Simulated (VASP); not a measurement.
Wanted: the native input for a VASP 6.6.1 run.

```
Task                   : relaxation of cell and atoms
Functional             : PBE
Potentials or basis    : VASP PAW PBE potentials, release 64 (Sr_sv, Hf_pv, O)
Cutoff                 : 600 eV
k mesh                 : 12 × 12 × 12
Occupations            : gaussian, width 0.1 eV
Spin                   : no spin polarisation
Dipole correction      : no
Further INCAR settings : ALGO = Normal; EDIFF = 1e-07; IBRION = 2; EDIFFG = -0.01; NSW = 100; ISIF = 3
```

The structure of SrHfO lies in POSCAR:

```
SrHfO
1.0
    4.1925174400      0.0000000000      0.0000000000
   -2.0962587200      3.6308266100      0.0000000000
    0.0000000000      0.0000000000      4.2941667400
Sr Hf O
1 1 1
Direct
    0.3333333300      0.6666666700      0.5000000000
    0.0000000000      0.0000000000      0.0000000000
    0.6666666700      0.3333333300      0.5000000000
```

The cell was generated, and may not be a known phase.

These files were run (other wordings do the same):

INCAR

```
PREC = Accurate ; ENCUT = 600
EDIFF = 1E-7 ; ISMEAR = 0
SIGMA = 0.1 ; LREAL = False
LASPH = True ; NELM = 80
ALGO = Normal ; ISIF = 3
LWAVE = False ; LCHARG = False
GGA = PE ; IBRION = 2
NSW = 100 ; EDIFFG = -0.01
```

KPOINTS

```
regular mesh
0
Gamma
  12 12 12
```

Potentials or basis: VASP PAW PBE potentials, release 64 (Sr_sv, Hf_pv, O).

The run is started by

```sh
$ cat potpaw_PBE.64/Sr_sv/POTCAR potpaw_PBE.64/Hf_pv/POTCAR potpaw_PBE.64/O/POTCAR > POTCAR
$ mpirun -np 1 vasp_std > vasp.out
```

It gave:

```yaml
Relaxed_volume: 25.77 Å³/atom
Relaxed_cell: a = 3.882 Å, b = 3.882 Å, c = 5.925 Å, α = 90.00°, β = 90.00°, γ = 120.00°
Space_group_after_relaxing_to_0.1_Å: P-6m2 (No. 187)
Energy_gained_by_relaxing: 289.5 meV/atom
Ionic_steps: 10
Pressure_after_relaxing: 0.0 GPa
Band_gap_on_the_k_mesh: zero (bands 13 and 14 overlap by 0.31 eV)
```

Caveat: the volume moved by over 15 % at a fixed basis, so the end points are rough; spin-orbit coupling is left out, which moves the levels of the heavy elements.

Wall time 16 min on 1 thread of AMD EPYC 9R45 96-Core Processor (Zen 5), on a shared host, peak memory 0.36 GiB.
